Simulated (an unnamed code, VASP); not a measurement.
**Ta2F: VASP beside the unnamed code**

```xyz
3
Lattice="3.2243 0.0000 0.0000 0.0000 3.2243 0.0000 0.0000 0.0000 5.3191" Properties=species:S:1:pos:R:3 pbc="T T T"
Ta    0.0000    0.0000    1.6656
Ta    0.0000    0.0000    3.8080
F     0.0000    0.0000    0.0546
```

Alike in both runs: task single point; functional PBE; k mesh 6 × 6 × 4; occupations gaussian, width 0.1 eV; collinear spin.

```csv
,VASP,unnamed code
version,VASP 6.6.1,unnamed code
potentials or method,"VASP PAW PBE potentials, release 64 (Ta_pv, F)","scalar-relativistic, plane waves, PAW"
plane-wave cutoff (eV),520,420
valence electrons in the cell,29,33
```

|  | VASP | unnamed code | unnamed code less VASP |
| --- | --- | --- | --- |
| gap on the k mesh at the Fermi level (eV) | none | none | - |
| rms of the force components (eV/Å) | 8.770 | 8.428 | -0.3420 |
| net moment per atom (μB) | 0.00 | 0.00 | 0.000 |

Atom by atom the forces differ by 0.381 eV/Å (rms over components). A gap of «none» marks a metal or a gap that the smearing closes. With one functional, cell and mesh, what is left measures potentials, basis and numerics. VASP's potentials hold 29 valence electrons a cell and the unnamed code's 33, so a difference there can come from the potentials and not from the codes. The unnamed code's warnings: seeded moment not kept.

Spin-orbit coupling is off throughout.

Cost of the runs:

|  | VASP | unnamed code |
| --- | --- | --- |
| wall time | not given | 10 s |
| run on | 1 core | 1 thread |
| processor | Intel Xeon 6975P-C (Granite Rapids) | Intel Xeon Platinum 8488C (Sapphire Rapids) |
| launch command | `mpirun -np 1 vasp_std > vasp.out` | `dft run input.yaml --threads 1 --pin off --max-ram 2560MiB --backend cpu --events-out ev --progress --plain --runs-dir out` |

Each run was timed once on a host shared with other jobs, which can slow it. A time includes anything else that the run computed. The unnamed code was a development build.
